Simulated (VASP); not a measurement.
# AlNi (Pm-3m) in VASP: a series of runs, part 2 of 2

VASP 6.6.1.

### Step 3. Single point, PBEsol, collinear spin, ferromagnetic start

This run uses another cell than the first one, of 12.55 Å³/atom.

The input, INCAR:

```
SYSTEM = AlNi
PREC = Accurate
ENCUT = 600
EDIFF = 1E-6
ISMEAR = -1
SIGMA = 0.15
LREAL = .False.
LASPH = .True.
NELM = 200
ALGO = Normal
ISIF = 2
LWAVE = .False.
LCHARG = .True.
ISPIN = 2
MAGMOM = 0 1.5
LORBIT = 11
LMAXMIX = 4
GGA = PS
LELF = .True.
LVHAR = .True.
NBANDS = 18
GGA_COMPAT = .False.
```

The input, KPOINTS:

```
regular mesh
0
Gamma
  10 10 10
  0 0 0
```

The input, POSCAR:

```
AlNi
1.0
    2.9282379040      0.0000000000      0.0000000000
    0.0000000000      2.9282379040      0.0000000000
    0.0000000000      0.0000000000      2.9282379040
Al Ni
1 1
Direct
    0.0000000000      0.0000000000      0.0000000000
    0.5000000000      0.5000000000      0.5000000000
```

Potentials or basis: VASP PAW PBE potentials, release 64 (Al, Ni).

Launch:

```
$ cat potpaw_PBE.64/Al/POTCAR potpaw_PBE.64/Ni/POTCAR > POTCAR
$ mpirun -np 1 vasp_std > vasp.out
```

OUTCAR:

```text
SYSTEM = AlNi
   PREC = Accurate
   ENCUT = 600
   EDIFF = 1E-6
   ISMEAR = -1
   LREAL = .False.
   LASPH = .True.
   NELM = 200
   ISIF = 2
   ISPIN = 2
   LORBIT = 11
   GGA = PS

 ion  position               nearest neighbor table
   1  0.000  0.000  0.000-   2 2.54   2 2.54   2 2.54   2 2.54   2 2.54   2 2.54   2 2.54   2 2.54

   2  0.500  0.500  0.500-   1 2.54   1 2.54   1 2.54   1 2.54   1 2.54   1 2.54   1 2.54   1 2.54

  LATTYP: Found a simple cubic cell.
 ALAT       =     2.9282379040

  Lattice vectors:

 A1 = (   2.9282379040,   0.0000000000,   0.0000000000)
 A2 = (   0.0000000000,   2.9282379040,   0.0000000000)
 A3 = (   0.0000000000,   0.0000000000,   2.9282379040)

Analysis of symmetry for initial positions (statically):
=====================================================================
 Subroutine PRICEL returns:
 Original cell was already a primitive cell.

 Routine SETGRP: Setting up the symmetry group for a
 simple cubic supercell.

 Subroutine GETGRP returns: Found 48 space group operations
 (whereof 48 operations were pure point group operations)
 out of a pool of 48 trial point group operations.

The static configuration has the point symmetry O_h .

Analysis of symmetry for dynamics (positions and initial velocities):
=====================================================================
 Subroutine PRICEL returns:
 Original cell was already a primitive cell.

 Routine SETGRP: Setting up the symmetry group for a
 simple cubic supercell.

 Subroutine GETGRP returns: Found 48 space group operations
 (whereof 48 operations were pure point group operations)
 out of a pool of 48 trial point group operations.

The dynamic configuration has the point symmetry O_h .

Analysis of structural, dynamic, and magnetic symmetry:
=====================================================================
 Subroutine PRICEL returns:
 Original cell was already a primitive cell.

 Routine SETGRP: Setting up the symmetry group for a
 simple cubic supercell.

 Subroutine GETGRP returns: Found 48 space group operations
 (whereof 48 operations were pure point group operations)
 out of a pool of 48 trial point group operations.

The overall configuration has the point symmetry O_h .

 Subroutine INISYM returns: Found 48 space group operations
 (whereof 48 operations are pure point group operations),
 and found     1 'primitive' translations

----------------------------------------------------------------------------------------

                                     Primitive cell

  volume of cell :      25.1084

  direct lattice vectors                    reciprocal lattice vectors
     2.928237904  0.000000000  0.000000000     0.341502307  0.000000000  0.000000000
     0.000000000  2.928237904  0.000000000     0.000000000  0.341502307  0.000000000
     0.000000000  0.000000000  2.928237904     0.000000000  0.000000000  0.341502307

  length of vectors
     2.928237904  2.928237904  2.928237904     0.341502307  0.341502307  0.341502307

  position of ions in fractional coordinates (direct lattice)
     0.000000000  0.000000000  0.000000000
     0.500000000  0.500000000  0.500000000

  ion indices of the primitive-cell ions
   primitive index   ion index
                 1           1
                 2           2

[... 58 lines left out ...]
   ions per type =               1   1
   NGX,Y,Z   is equivalent  to a cutoff of  13.63, 13.63, 13.63 a.u.
   NGXF,Y,Z  is equivalent  to a cutoff of  27.25, 27.25, 27.25 a.u.
 SYSTEM =  AlNi
   PREC   = accura    normal or accurate (medium, high low for compatibility)
   ISTART =      0    job   : 0-new  1-cont  2-samecut
   ICHARG =      2    charge: 1-file 2-atom 10-const
   ISPIN  =      2    spin polarized calculation?
   LNONCOLLINEAR =      F non collinear calculations
   LSORBIT =      F    spin-orbit coupling
   LASPH  =      T    aspherical Exc in radial PAW
   ENCUT  =  600.0 eV  44.10 Ry    6.64 a.u.   5.85  5.85  5.85*2*pi/ulx,y,z
   NELM   =    200;   NELMIN=  2; NELMDL= -5     # of ELM steps
   EDIFF  = 0.1E-05   stopping-criterion for ELM
   LREAL  =      F    real-space projection
[... 7 lines left out ...]
   TEBEG  =    0.0;   TEEND  =   0.0 temperature during run
   PSTRESS=    0.0 pullay stress
   NELECT =      13.0000    total number of electrons
   NUPDOWN=      -1.0000    fix difference up-down
   EMIN   =  10.00;   EMAX   =-10.00  energy-range for DOS
   EFERMI =   0.00;   METHOD = LEGACY
   ISMEAR =    -1;   SIGMA  =   0.15  broadening in eV -4-tet -1-fermi 0-gaus
   EFERMI_NEDOS =   21; number of points for ismear=-14 and -15
   IALGO  =     38    algorithm
   IMIX   =      4    mixing-type and parameters
     AMIX     =   0.40;   BMIX     =  1.00
     AMIX_MAG =   1.60;   BMIX_MAG =  1.00
  volume/ion in A,a.u.               =      12.55        84.72
  Fermi-wavevector in a.u.,A,eV,Ry     =   1.314568  2.484173 23.512064  1.728088
  Thomas-Fermi vector in A             =   2.444811
   LORBIT       =     11    0 simple, 1 ext, 2 COOP (PROOUT), +10 PAW based schemes
   GGA     = PS    functional components
   LHFCALC =     F    Hartree Fock is set to
   AEXX    =    0.0000 exact exchange contribution
   IVDW    =     0    specifies the selected vdW correction
   LEPSILON=     F    determine dielectric tensor
   LRPA    =     F    only Hartree local field effects (RPA)
 spin polarized calculation
  energy-cutoff  :      600.00
  volume of cell :       25.11
 maximum number of plane-waves:       862
 NGX is ok and might be reduce to    24

 number of electron      12.9999999 magnetization      -0.0005878

 number of electron      12.9999999 magnetization       0.0003657

 Free energy of the ion-electron system (eV)
  ---------------------------------------------------
  ext. energy  EPLUGINS =         0.00000000
  ---------------------------------------------------
  free energy    TOTEN  =       -11.56472019 eV

  energy without entropy =      -11.50135306  energy(sigma->0) =      -11.53303662

 E-fermi :   9.3017     XC(G=0): -11.9321

 val. band max:        9.2716549433   @ k =   0.4000   0.4000   0.2000
 cond. band min:       9.3444739583   @ k =   0.4000   0.3000   0.2000
 fundamental gap:      0.0728190151
 Fermi energy:         9.3017047428

 spin component 1

 k-point     1 :       0.0000    0.0000    0.0000
  band No.  band energies     occupation
      1      -1.5099      1.00000
      2       6.2494      1.00000
      3       6.2494      1.00000
      4       7.8131      0.99995
      5       7.8131      0.99995
      6       7.8131      0.99995
[... 493 lines left out ...]
     17      29.5971      0.00000
     18      33.7393      0.00000

 [... further k-points ...]

 spin component 2

 k-point     1 :       0.0000    0.0000    0.0000
  band No.  band energies     occupation
      1      -1.5100      1.00000
      2       6.2498      1.00000
      3       6.2498      1.00000
      4       7.8133      0.99995
      5       7.8133      0.99995
      6       7.8133      0.99995
[... 493 lines left out ...]
     17      29.5971      0.00000
     18      33.7392      0.00000

 [... further k-points ...]

------------------------ aborting loop because EDIFF is reached ----------------------------------------

  FORCE on cell =-STRESS in cart. coord.  units (eV):
  Direction    XX          YY          ZZ          XY          YZ          ZX
  --------------------------------------------------------------------------------------
  -------------------------------------------------------------------------------------
  Total       -1.5617647     -1.5617647     -1.5617647     -0.0000000      0.0000000      0.0000000
  in kB      -99.6568403    -99.6568403    -99.6568403     -0.0000000      0.0000000      0.0000000
  external PRESSURE =     -99.6568403 kB  Pullay stress =       0.0000000 kB

 VOLUME and BASIS-vectors are now :
 -----------------------------------------------------------------------------
  energy-cutoff  :      600.00
  volume of cell :       25.11
      direct lattice vectors                 reciprocal lattice vectors
     2.928237904  0.000000000  0.000000000     0.341502307  0.000000000  0.000000000
     0.000000000  2.928237904  0.000000000     0.000000000  0.341502307  0.000000000
     0.000000000  0.000000000  2.928237904     0.000000000  0.000000000  0.341502307

 POSITION                                       TOTAL-FORCE (eV/Angst)
 -----------------------------------------------------------------------------------
      0.00000      0.00000      0.00000         0.000000      0.000000      0.000000
      1.46412      1.46412      1.46412         0.000000      0.000000      0.000000
 -----------------------------------------------------------------------------------
    total drift:                                0.000000      0.000000     -0.000000

  FREE ENERGIE OF THE ION-ELECTRON SYSTEM (eV)
  ---------------------------------------------------
  free  energy   TOTEN  =       -11.5647201878 eV

  energy  without entropy=      -11.5013530585  energy(sigma->0) =      -11.53303662

 total charge

# of ion       s       p       d       tot
------------------------------------------
    1        0.379   0.392   0.000   0.771
    2        0.460   0.480   8.454   9.394
--------------------------------------------------
tot          0.839   0.872   8.454  10.165

 magnetization (x)

# of ion       s       p       d       tot
------------------------------------------
    1        0.000   0.000   0.000   0.000
    2       -0.000  -0.000   0.000   0.000
--------------------------------------------------
tot         -0.000  -0.000   0.000   0.000
```

OSZICAR:

```text
N       E                     dE             d eps       ncg     rms          rms(c)
DAV:   1     0.502674348556E+02    0.50267E+02   -0.55571E+03  4080   0.841E+02
DAV:   2    -0.992499038368E+01   -0.60192E+02   -0.53096E+02  4304   0.177E+02
DAV:   3    -0.129854961926E+02   -0.30605E+01   -0.29990E+01  4864   0.400E+01
DAV:   4    -0.130271271636E+02   -0.41631E-01   -0.41590E-01  4708   0.414E+00
DAV:   5    -0.130280562664E+02   -0.92910E-03   -0.92904E-03  4670   0.665E-01    0.136E+01
DAV:   6    -0.159803924639E+02   -0.29523E+01   -0.50621E+01  4596   0.829E+01    0.189E+01
DAV:   7    -0.116073952151E+02    0.43730E+01   -0.14369E+01  4646   0.480E+01    0.215E+00
DAV:   8    -0.115777922647E+02    0.29603E-01   -0.48577E-01  5320   0.662E+00    0.113E+00
DAV:   9    -0.115642754805E+02    0.13517E-01   -0.53359E-02  4840   0.203E+00    0.662E-01
DAV:  10    -0.115647869681E+02   -0.51149E-03   -0.16654E-03  5696   0.387E-01    0.235E-01
DAV:  11    -0.115646287526E+02    0.15822E-03   -0.27058E-03  5126   0.416E-01    0.113E-01
DAV:  12    -0.115647228910E+02   -0.94138E-04   -0.33997E-04  5176   0.160E-01    0.377E-02
DAV:  13    -0.115647204461E+02    0.24449E-05   -0.90241E-06  5050   0.287E-02    0.178E-02
DAV:  14    -0.115647201878E+02    0.25830E-06   -0.22216E-06  2634   0.177E-02
   1 F= -.11564720E+02 E0= -.11533037E+02  d E =-.633671E-01  mag=     0.0001
```

stdout:

```text
POSCAR found type information on POSCAR AlNi
 POSCAR found :  2 types and       2 ions
 scaLAPACK will be used
 -----------------------------------------------------------------------------
|                                                                             |
|                                                                             |
|     You enforced a specific xc type in the INCAR file but a different       |
|     I HOPE YOU KNOW WHAT YOU ARE DOING!                                     |
|                                                                             |
 -----------------------------------------------------------------------------

 LDA part: xc-table for (Slater+PW92), standard interpolation
 POSCAR, INCAR and KPOINTS ok, starting setup
 FFT: planning ... GRIDC
 FFT: planning ... GRID_SOFT
 FFT: planning ... GRID
 WAVECAR not read
 entering main loop
```

Wall time 36 s (1 thread of Intel Xeon 8481C, shared host); peak memory 0.18 GiB.

Results:

```
Free energy                                           : -11.5647 eV
Pressure                                              : -10.0 GPa
Net moment                                            : 0.00 μB per cell
Valence electrons inside the program's atomic spheres : Al 0.77; Ni 9.39
```

Levels at points of the mesh, in eV from the Fermi level:
Spin up:
```
           k point  band 3  band 4  band 5  band 6  band 7  band 8  band 9  band 10
(0.00, 0.00, 0.00)   -3.05   -1.49   -1.49   -1.49    5.26    5.26    5.26     7.96
(0.50, 0.00, 0.00)   -2.61   -2.15   -2.15   -1.41   -0.66    8.21    9.72     9.72
(0.50, 0.50, 0.00)   -2.77   -2.77   -1.98   -1.98   -1.00    1.34    2.23    11.73
(0.50, 0.50, 0.50)   -3.90   -0.97   -0.97    1.99    1.99    1.99    3.28     4.23
```
Spin down:
```tsv
k point	band 2	band 3	band 4	band 5	band 6	band 7	band 8	band 9	band 10	band 11
(0.00, 0.00, 0.00)	-3.05	-3.05	-1.49	-1.49	-1.49	5.26	5.26	5.26	7.96	7.96
(0.50, 0.00, 0.00)	-6.55	-2.61	-2.15	-2.15	-1.41	-0.66	8.21	9.72	9.72	10.40
(0.50, 0.50, 0.00)	-3.21	-2.77	-2.77	-1.98	-1.98	-1.00	1.34	2.23	11.73	14.72
(0.50, 0.50, 0.50)	-3.90	-3.90	-0.97	-0.97	1.99	1.99	1.99	3.28	4.23	4.23
```

Caveat: the cell stands under tension; the moments typed at the start vanished in this run; the PAW data sets were made with another functional, which shifts forces and pressure a little.

### Step 4. Single point, PBEsol, collinear spin, ferromagnetic start

This run uses another cell than the first one, of 13.15 Å³/atom.

The input, INCAR:

```
SYSTEM = AlNi
PREC = Accurate ; ENCUT = 600
EDIFF = 1E-6 ; ISMEAR = -1
SIGMA = 0.15 ; LREAL = .False.
LASPH = .True. ; NELM = 200
ALGO = Normal ; ISIF = 2
LWAVE = .False. ; LCHARG = .False.
ISPIN = 2 ; MAGMOM = 0 1.5
LORBIT = 11 ; LMAXMIX = 4
GGA = PS ; NBANDS = 18
GGA_COMPAT = .False.
```

The input, KPOINTS:

```
Automatic mesh
0
Gamma
  10 10 10
  0 0 0
```

The input, POSCAR:

```
AlNi
1.0
    2.9739990126      0.0000000000      0.0000000000
    0.0000000000      2.9739990126      0.0000000000
    0.0000000000      0.0000000000      2.9739990126
Al Ni
1 1
Direct
    0.0000000000      0.0000000000      0.0000000000
    0.5000000000      0.5000000000      0.5000000000
```

Launch:

```
$ cat potpaw_PBE.64/Al/POTCAR potpaw_PBE.64/Ni/POTCAR > POTCAR
$ mpirun -np 1 vasp_std > vasp.out
```

Wall time 27 s (1 thread of Intel Xeon 8481C, shared host); peak memory 0.18 GiB.

It converged, with:

| Property | Result |
| --- | --- |
| Free energy | -11.4702 eV |
| Pressure | -15.2 GPa |
| Net moment | 0.00 μB per cell |
| Valence electrons inside the program's atomic spheres | Al 0.75; Ni 9.32 |

Levels at points of the mesh, in eV from the Fermi level:
Spin up:
```csv
k point,band 2,band 3,band 4,band 5,band 6,band 7,band 8,band 9,band 10,band 11
"(0.00, 0.00, 0.00)",-2.85,-2.85,-1.41,-1.41,-1.41,5.08,5.08,5.08,7.81,7.81
"(0.50, 0.00, 0.00)",-6.30,-2.45,-2.03,-2.03,-1.33,-0.64,8.14,9.50,9.50,9.96
"(0.50, 0.50, 0.00)",-3.03,-2.65,-2.65,-1.86,-1.86,-0.95,1.26,2.02,11.24,14.36
"(0.50, 0.50, 0.50)",-3.68,-3.68,-0.92,-0.92,2.02,2.02,2.02,2.89,4.04,4.04
```
Spin down:
| k point | band 3 | band 4 | band 5 | band 6 | band 7 | band 8 | band 9 | band 10 |
| --- | --- | --- | --- | --- | --- | --- | --- | --- |
| (0.00, 0.00, 0.00) | -2.85 | -1.41 | -1.41 | -1.41 | 5.08 | 5.08 | 5.08 | 7.81 |
| (0.50, 0.00, 0.00) | -2.45 | -2.03 | -2.03 | -1.33 | -0.64 | 8.14 | 9.50 | 9.50 |
| (0.50, 0.50, 0.00) | -2.65 | -2.65 | -1.86 | -1.86 | -0.95 | 1.26 | 2.02 | 11.24 |
| (0.50, 0.50, 0.50) | -3.68 | -0.92 | -0.92 | 2.02 | 2.02 | 2.02 | 2.89 | 4.04 |

Caveat: the cell stands under tension; the moments typed at the start vanished in this run; the PAW data sets were made with another functional, which shifts forces and pressure a little.
